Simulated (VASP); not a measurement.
A run of VASP 6.6.1 is set up as follows.

Contents of INCAR:

```
ALGO     = Normal         # electronic algorithm
EDIFF    = 1E-7           # SCF threshold, eV
ENCUT    = 520            # plane-wave cutoff, eV
GGA      = PE             # functional
ISIF     = 2              # what is computed and relaxed
ISMEAR   = -1             # smearing method
LASPH    = T              # aspherical terms in the spheres
LCHARG   = F              # write CHGCAR
LREAL    = F              # projectors in reciprocal space
LWAVE    = F              # write WAVECAR
NBANDS   = 11             # bands
NELM     = 100            # most SCF steps
PREC     = Accurate       # precision mode
SIGMA    = 0.08           # smearing width, eV
```

File KPOINTS:

```
k-points
0
Gamma
  19 19 19
```

The input POSCAR:

```
Pd
1.0
    0.0000000000      2.0110370729      2.0110370729
    2.0110370729      0.0000000000      2.0110370729
    2.0110370729      2.0110370729      0.0000000000
Pd
1
Direct
    0.0000000000      0.0000000000      0.0000000000
```

Potentials or basis: VASP PAW PBE potentials, release 64 (Pd).

Command:

```bash
$ cat potpaw_PBE.64/Pd/POTCAR > POTCAR
$ mpirun -np 1 vasp_std > vasp.out
```

Q: Estimate the band gap on the k mesh.

A: Zero (bands 5 and 6 overlap by 1.33 eV).

Q: Predict the pressure.

A: -8.4 GPa.

Caveat: the cell stands under tension.

Time and hardware: the PBE single point behind this took 24 s of wall time on one MPI rank of Intel Xeon Platinum 8259CL (Skylake/Cascade Lake). The host was shared with other jobs.
